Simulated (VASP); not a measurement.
Input of a VASP 6.6.1 run:

Contents of INCAR:

```
PREC = Accurate ; ENCUT = 600
EDIFF = 1E-6 ; ISMEAR = 0
SIGMA = 0.15 ; LREAL = False
LASPH = True ; NELM = 120
ALGO = Normal ; ISIF = 2
LWAVE = False ; LCHARG = False
GGA = PE ; NBANDS = 46
GGA_COMPAT = False
```

KPOINTS

```
regular mesh
0
Gamma
  3 3 2
```

POSCAR

```
Zn4SeO3
1.0
    5.3907442712      0.0000000000      0.0000000000
   -2.6953721356      4.6685214842      0.0000000000
    0.0000000000      0.0000000000      5.1427782261
Zn Se O
4 1 3
Direct
    0.3333333333      0.6666666667      0.2647883345
    0.3333333333      0.6666666667      0.7352116655
    0.6666666667      0.3333333333      0.7352116655
    0.6666666667      0.3333333333      0.2647883345
    0.0000000000      0.0000000000      0.0000000000
    0.5000000000      0.0000000000      0.0000000000
    0.0000000000      0.5000000000      0.0000000000
    0.5000000000      0.5000000000      0.0000000000
```

Potentials or basis: VASP PAW PBE potentials, release 64 (Zn, Se, O).

Launch:

```bash
$ cat potpaw_PBE.64/Zn/POTCAR potpaw_PBE.64/Se/POTCAR potpaw_PBE.64/O/POTCAR > POTCAR
$ mpirun -np 1 vasp_std > vasp.out
```

(1) What does it give for the pressure?

(2) What does it give for the band gap on the k mesh?

(3) Estimate the largest force.

## Answers

(1) 0.3 GPa.

(2) zero (bands 36 and 37 overlap by 0.86 eV).

(3) 0.080 eV/Å.

Caveat: the k points lie up to 0.61 Å⁻¹ apart, too coarse for converged energies and pressures of a metal.

Time and hardware: the PBE single point behind this (8 atoms in its input) needed 1.9 min of wall time on one MPI rank of Intel Xeon 8481C. The host was shared with other jobs.
